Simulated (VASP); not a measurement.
A run of VASP 6.6.1 is set up as follows.

The input POSCAR:

```
ReHg
1.0
    3.7224210000     -0.0736720000     -0.0715860000
   -0.0736720000      3.4585860000      0.0089770000
   -0.0715860000      0.0089770000      3.5446600000
Hg Re
1 1
Direct
    0.0904950000      0.9116780000      0.0499200000
    0.5117890000      0.5195900000      0.5115010000
```

File INCAR.step1:

```
PREC = Accurate ; ENCUT = 660
ISMEAR = -1 ; SIGMA = 0.1
LREAL = False ; LASPH = True
NELM = 120 ; NBANDS = 16
GGA = PE ; ALGO = Normal
EDIFF = 1E-5 ; LWAVE = True
LCHARG = False ; GGA_COMPAT = False
```

Contents of INCAR.step2:

```
PREC = Accurate ; ENCUT = 660
EDIFF = 1E-6 ; ISMEAR = -1
SIGMA = 0.1 ; LREAL = False
LASPH = True ; NELM = 120
ALGO = Normal ; ISIF = 2
LWAVE = False ; LCHARG = False
METAGGA = R2SCAN ; LMIXTAU = True
NBANDS = 16 ; ISTART = 1
GGA_COMPAT = False
```

KPOINTS

```
Automatic mesh
0
Gamma
  5 5 5
  0.5 0 0
```

Potentials or basis: VASP PAW PBE potentials, release 64 (Hg, Re).

Launch:

```bash
$ cat potpaw_PBE.64/Hg/POTCAR potpaw_PBE.64/Re/POTCAR > POTCAR
$ cp INCAR.step1 INCAR
$ mpirun -np 1 vasp_std > vasp.out
$ cp INCAR.step2 INCAR
$ mpirun -np 1 vasp_std > vasp.out
```

Problem. Predict the pressure.

Solution. -21.1 GPa.

Problem. Predict the largest force.

Solution. 1.630 eV/Å.

Problem. Estimate the band gap on the k mesh.

Solution. Zero (an odd number of electrons rules out a gap without spin polarisation).

Stress tensor (GPa, compression positive):
```
-19.07  -4.10   4.32
 -4.10 -24.15  -2.90
  4.32  -2.90 -20.02
```

Caveat: the k points lie up to 0.36 Å⁻¹ apart, too coarse for converged energies and pressures of a metal; the PAW data sets were made with another functional, which shifts forces and pressure a little; spin-orbit coupling is left out, which moves the levels of the heavy elements.

Time and hardware: the r2SCAN single point behind this (2 atoms in its input) took 2.9 min of wall time on one MPI rank of Intel Xeon 8481C. The host was shared with other jobs, which can slow a run.
